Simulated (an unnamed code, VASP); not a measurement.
## Two plane-wave programs on CO2

```xyz
6
Lattice="-1.9747 1.9747 3.1346 1.9747 -1.9747 3.1346 1.9747 1.9747 -3.1346" Properties=species:S:1:pos:R:3 pbc="T T T"
O     1.3223    0.9874    3.9183
O     0.6525    0.9874    0.7837
O     2.9621    0.6525   -0.7837
O    -0.9874    1.3223    2.3510
C     0.0000    0.0000    0.0000
C     0.0000    1.9747    1.5673
```

Alike in both runs: functional PBEsol; k mesh 8 × 8 × 8; occupations fermi-dirac, width 0.05 eV; no spin polarisation.

```csv
,VASP,unnamed code
version,VASP 6.6.1,unnamed code
potentials or method,"VASP PAW PBE potentials, release 64 (O_h, C_h)",unnamed-code PAW
plane-wave cutoff (eV),1340,420
valence electrons in the cell,32,32
task,single point,band structure
```

```csv
,VASP,unnamed code,unnamed code less VASP
gap on the k mesh at the Fermi level (eV),7.32,7.32,+0.006
least direct gap on the mesh (eV),7.65,7.66,+0.005
pressure (GPa),-15.2,-15.2,+0.02
"traceless stress, the component that is largest in VASP (GPa)",-5.20,-5.16,+0.042
rms of the force components (eV/Å),0.233,0.244,+0.0110
```

VASP's potentials were made for PBE, not for PBEsol. Atom by atom the forces differ by 0.011 eV/Å (rms over components).

Noted on the unnamed code's run: Pulay correction over one GPa.

Run times:

- unnamed code: 4.2 s of wall time on 2 threads of an Intel Xeon 6975P-C (Granite Rapids), started by `dft run input.yaml --threads 2 --pin off --max-ram 5632MiB --backend cpu --events-out ev --progress --plain --runs-dir out`.

Each run was timed once on a host shared with other jobs, which can slow it. A run may also have computed things that aren't shown. The unnamed code was a development build. These times show the scale of the cost.
